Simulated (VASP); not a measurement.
# B (I4_132) in VASP: single point with PBE

Aim: the single point of B with PBE.

Program: VASP 6.6.1. These are calculated values, not measurements. Logs are shortened: lines on timing, memory, paths and dates and some standing lists are left out, and cuts for length are marked.

### 1 The cell of the first run

Symmetry: I4_132, No. 214, cubic system. The conventional cell has a = 5.428 Å, b = 5.428 Å, c = 5.428 Å, α = 90.00°, β = 90.00°, γ = 90.00°. Within 2.2 Å of B (site symmetry 222) lie 4 B at 1.66 Å.

### 2 Single point, PBE

The input, POSCAR:

```
B
1.0
   -2.7140696704      2.7140696704      2.7140696704
    2.7140696704     -2.7140696704      2.7140696704
    2.7140696704      2.7140696704     -2.7140696704
B
6
Direct
    0.6250000000      0.2500000000      0.8750000000
    0.8750000000      0.6250000000      0.2500000000
    0.7500000000      0.6250000000      0.8750000000
    0.2500000000      0.8750000000      0.6250000000
    0.8750000000      0.7500000000      0.6250000000
    0.6250000000      0.8750000000      0.7500000000
```

The input, INCAR.step1:

```
SYSTEM = B
PREC     = Accurate       ! precision mode
ENCUT    = 520            ! plane-wave cutoff, eV
EDIFF    = 1E-6           ! SCF threshold, eV
ISMEAR   = 0              ! smearing method
SIGMA    = 0.1            ! smearing width, eV
LREAL    = .False.        ! projectors in reciprocal space
LASPH    = .True.         ! aspherical terms in the spheres
NELM     = 60             ! most SCF steps
ALGO     = Normal         ! electronic algorithm
ISIF     = 2              ! what is computed and relaxed
LWAVE    = .False.        ! write WAVECAR
LCHARG   = .True.         ! write CHGCAR
GGA      = PE             ! functional
NBANDS   = 18             ! bands
```

The input, KPOINTS.step1:

```
regular mesh
0
Gamma
  10 10 10
  0 0 0
```

The input, INCAR.step2:

```
SYSTEM = B
PREC     = Accurate       ! precision mode
ENCUT    = 520            ! plane-wave cutoff, eV
EDIFF    = 1E-6           ! SCF threshold, eV
ISMEAR   = -5             ! smearing method
SIGMA    = 0.1            ! smearing width, eV
LREAL    = .False.        ! projectors in reciprocal space
LASPH    = .True.         ! aspherical terms in the spheres
NELM     = 60             ! most SCF steps
ALGO     = Normal         ! electronic algorithm
ISIF     = 2              ! what is computed and relaxed
LWAVE    = .False.        ! write WAVECAR
LCHARG   = .False.        ! write CHGCAR
GGA      = PE             ! functional
LORBIT   = 11             ! projections on sites
NEDOS    = 1001           ! points of the DOS
ICHARG   = 11             ! starting density
```

The input, KPOINTS.step2:

```
regular mesh
0
Gamma
  15 15 15
  0 0 0
```

Potentials or basis: VASP PAW PBE potentials, release 64 (B).

The run is started by

```sh
> cat potpaw_PBE.64/B/POTCAR > POTCAR
> cp INCAR.step1 INCAR
> cp KPOINTS.step1 KPOINTS
> mpirun -np 1 vasp_std > vasp.out
> cp INCAR.step2 INCAR
> cp KPOINTS.step2 KPOINTS
> mpirun -np 1 vasp_std > vasp.out
```

OUTCAR:

```text
SYSTEM = B
   PREC = Accurate
   ENCUT = 520
   EDIFF = 1E-6
   ISMEAR = -5
   LREAL = .False.
   LASPH = .True.
   NELM = 60
   ISIF = 2
   GGA = PE
   LORBIT = 11
   ICHARG = 11

 ion  position               nearest neighbor table
   1  0.625  0.250  0.875-   2 1.66   3 1.66   4 1.66   6 1.66
   2  0.875  0.625  0.250-   1 1.66   3 1.66   4 1.66   5 1.66
   3  0.750  0.625  0.875-   1 1.66   2 1.66   6 1.66   5 1.66
   4  0.250  0.875  0.625-   1 1.66   2 1.66   5 1.66   6 1.66
   5  0.875  0.750  0.625-   2 1.66   4 1.66   6 1.66   3 1.66
   6  0.625  0.875  0.750-   1 1.66   3 1.66   4 1.66   5 1.66

  LATTYP: Found a body centered cubic cell.
 ALAT       =     5.4281393408

  Lattice vectors:

 A1 = (  -2.7140696704,   2.7140696704,   2.7140696704)
 A2 = (   2.7140696704,  -2.7140696704,   2.7140696704)
 A3 = (   2.7140696704,   2.7140696704,  -2.7140696704)

Analysis of symmetry for initial positions (statically):
=====================================================================
 Subroutine PRICEL returns:
 Original cell was already a primitive cell.

 Routine SETGRP: Setting up the symmetry group for a
 body centered cubic supercell.

 Subroutine GETGRP returns: Found 24 space group operations
 (whereof  3 operations were pure point group operations)
 out of a pool of 48 trial point group operations.

The static configuration has the point symmetry C_3 .
 The point group associated with its full space group is O   .

Analysis of symmetry for dynamics (positions and initial velocities):
=====================================================================
 Subroutine PRICEL returns:
 Original cell was already a primitive cell.

 Routine SETGRP: Setting up the symmetry group for a
 body centered cubic supercell.

 Subroutine GETGRP returns: Found 24 space group operations
 (whereof  3 operations were pure point group operations)
 out of a pool of 48 trial point group operations.

The dynamic configuration has the point symmetry C_3 .
 The point group associated with its full space group is O   .

 Subroutine INISYM returns: Found 24 space group operations
 (whereof  3 operations are pure point group operations),
 and found     1 'primitive' translations

----------------------------------------------------------------------------------------

                                     Primitive cell

  volume of cell :      79.9692

  direct lattice vectors                    reciprocal lattice vectors
    -2.714069670  2.714069670  2.714069670     0.000000000  0.184225190  0.184225190
     2.714069670 -2.714069670  2.714069670     0.184225190  0.000000000  0.184225190
[... 119 lines left out ...]
   LORBIT       =     11    0 simple, 1 ext, 2 COOP (PROOUT), +10 PAW based schemes
   GGA     = PE    functional components
   LHFCALC =     F    Hartree Fock is set to
   AEXX    =    0.0000 exact exchange contribution
   IVDW    =     0    specifies the selected vdW correction
   LEPSILON=     F    determine dielectric tensor
   LRPA    =     F    only Hartree local field effects (RPA)
 non-spin polarized calculation
 Fermi weights with tetrahedron method with Bloechl corrections
  energy-cutoff  :      520.00
  volume of cell :       79.97
 maximum number of plane-waves:      2186

 number of electron      18.0000000 magnetization

 Free energy of the ion-electron system (eV)
  ---------------------------------------------------
  ext. energy  EPLUGINS =         0.00000000
  ---------------------------------------------------
  free energy    TOTEN  =       -35.08799367 eV

  energy without entropy =      -35.08799367  energy(sigma->0) =      -35.08799367

 E-fermi :   0.3110     XC(G=0):  -8.3267

 val. band max:        0.3450978138   @ k =  -0.4667   0.4667   0.4667
 cond. band min:       0.2423662619   @ k =  -0.3333   0.3333   0.1333
 fundamental gap:     -0.1027315520
 Fermi energy:         0.3110015008

 k-point     1 :       0.0000    0.0000    0.0000
  band No.  band energies     occupation
      1     -11.7605      2.00000
      2      -7.7941      2.00000
      3      -7.7941      2.00000
      4      -7.7941      2.00000
      5      -2.3002      2.00000
      6      -2.3002      2.00000
      7      -2.1150      2.00000
      8      -2.1150      2.00000
      9      -2.1150      2.00000
     10       1.9737      0.00000
     11       1.9737      0.00000
     12       1.9737      0.00000
     13       5.9349      0.00000
[... 354 lines left out ...]
  band No.  band energies     occupation
      1     -10.8117      2.00000
      2      -9.9798      2.00000
      3      -8.0507      2.00000
      4      -6.7819      2.00000
      5      -3.6425      2.00000
      6      -2.8708      2.00000
      7      -1.6381      2.00000
      8      -0.9336      2.00000
      9      -0.2119      2.02027
     10       0.8894      0.00000
     11       2.3485      0.00000
     12       3.5602      0.00000
     13       4.8372      0.00000

 [... further k-points ...]
[... 5 lines left out ...]
  --------------------------------------------------------------------------------------
  -------------------------------------------------------------------------------------
  Total       -0.0223261     -0.0223261     -0.0223261     -0.0000000      0.0000000     -0.0000000
  in kB       -0.4473008     -0.4473008     -0.4473008     -0.0000000      0.0000000     -0.0000000
  external PRESSURE =      -0.4473008 kB  Pullay stress =       0.0000000 kB

 VOLUME and BASIS-vectors are now :
 -----------------------------------------------------------------------------
  energy-cutoff  :      520.00
  volume of cell :       79.97
      direct lattice vectors                 reciprocal lattice vectors
    -2.714069670  2.714069670  2.714069670     0.000000000  0.184225190  0.184225190
     2.714069670 -2.714069670  2.714069670     0.184225190  0.000000000  0.184225190
     2.714069670  2.714069670 -2.714069670     0.184225190  0.184225190  0.000000000

 POSITION                                       TOTAL-FORCE (eV/Angst)
 -----------------------------------------------------------------------------------
      1.35703      3.39259      0.00000        -0.000000     -0.000000      0.000000
      0.00000      1.35703      3.39259        -0.000000     -0.000000     -0.000000
      2.03555      2.71407      1.35703         0.000000     -0.000000      0.000000
      3.39259      0.00000      1.35703         0.000000      0.000000     -0.000000
      1.35703      2.03555      2.71407         0.000000     -0.000000     -0.000000
      2.71407      1.35703      2.03555        -0.000000      0.000000     -0.000000
 -----------------------------------------------------------------------------------
    total drift:                               -0.000000      0.000000      0.000000

  FREE ENERGIE OF THE ION-ELECTRON SYSTEM (eV)
  ---------------------------------------------------
  free  energy   TOTEN  =       -35.0879936703 eV

  energy  without entropy=      -35.0879936703  energy(sigma->0) =      -35.08799367

 total charge

# of ion       s       p       d       tot
------------------------------------------
    1        0.733   1.270   0.000   2.003
    2        0.733   1.270   0.000   2.003
    3        0.733   1.270   0.000   2.003
    4        0.733   1.270   0.000   2.003
    5        0.733   1.270   0.000   2.003
    6        0.733   1.270   0.000   2.003
--------------------------------------------------
tot          4.397   7.618   0.000  12.016
```

OUTCAR.step1:

```text
SYSTEM = B
   PREC = Accurate
   ENCUT = 520
   EDIFF = 1E-6
   ISMEAR = 0
   LREAL = .False.
[... 743 lines left out ...]
      3.39259      0.00000      1.35703        -0.000000      0.000000     -0.000000
      1.35703      2.03555      2.71407         0.000000     -0.000000      0.000000
      2.71407      1.35703      2.03555        -0.000000      0.000000     -0.000000
 -----------------------------------------------------------------------------------
    total drift:                               -0.000000      0.000000      0.000000

  FREE ENERGIE OF THE ION-ELECTRON SYSTEM (eV)
  ---------------------------------------------------
  free  energy   TOTEN  =       -35.0901984080 eV

  energy  without entropy=      -35.0820463735  energy(sigma->0) =      -35.08612239
```

It took 82 s on 1 thread of Intel Xeon Platinum 8488C (Sapphire Rapids), shared host; peak memory 0.25 GiB.

Results:

| Item | Value |
| --- | --- |
| Valence electrons inside the program's atomic spheres | B 2.00 |
